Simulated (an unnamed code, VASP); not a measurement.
# CdS: VASP beside the unnamed code

```
Cd S
1.0
     0.00000    2.91160    2.91160
     2.91160    0.00000    2.91160
     2.91160    2.91160    0.00000
Cd S
1 1
Direct
  0.00000 0.00000 0.00000
  0.25000 0.25000 0.25000
```

Alike in both runs: task single point; functional PBEsol; k mesh 8 × 8 × 8; occupations gaussian, width 0.02 eV; no spin polarisation.

|  | VASP | unnamed code |
| --- | --- | --- |
| version | VASP 6.6.1 | unnamed code |
| potentials or method | VASP PAW PBE potentials, release 64 (Cd, S) | scalar-relativistic, plane waves, PAW |
| plane-wave cutoff (eV) | 500 | 800 |
| valence electrons in the cell | 18 | 26 |

The unnamed code gave:

| Item | Value |
| --- | --- |
| gap on the k mesh at the Fermi level (eV) | 1.01 |
| pressure (GPa) | 0.0 |

Task: Which values does VASP return?

Result: gap on the k mesh at the Fermi level (eV): 1.02; pressure (GPa): 0.4.

VASP's potentials were made for PBE, not for PBEsol. VASP's potentials hold 18 valence electrons a cell and the unnamed code's 26, so a difference there can come from the potentials and not from the codes.

How long it took:

|  | VASP | unnamed code |
| --- | --- | --- |
| wall time | not given | 8.6 s |
| run on | 1 core | 1 thread |
| processor | Intel Xeon 8259CL | not recorded |
| launch command | `mpirun -np 1 vasp_std > vasp.out` | `dft run input.yaml --threads 1 --pin off --max-ram 1228MiB --backend cpu --events-out ev --progress --plain --runs-dir out` |

Each time is that of a single run on a shared host, so it is rough. A run may also have computed things that aren't shown. The unnamed code was a development build. These times show the scale of the cost.
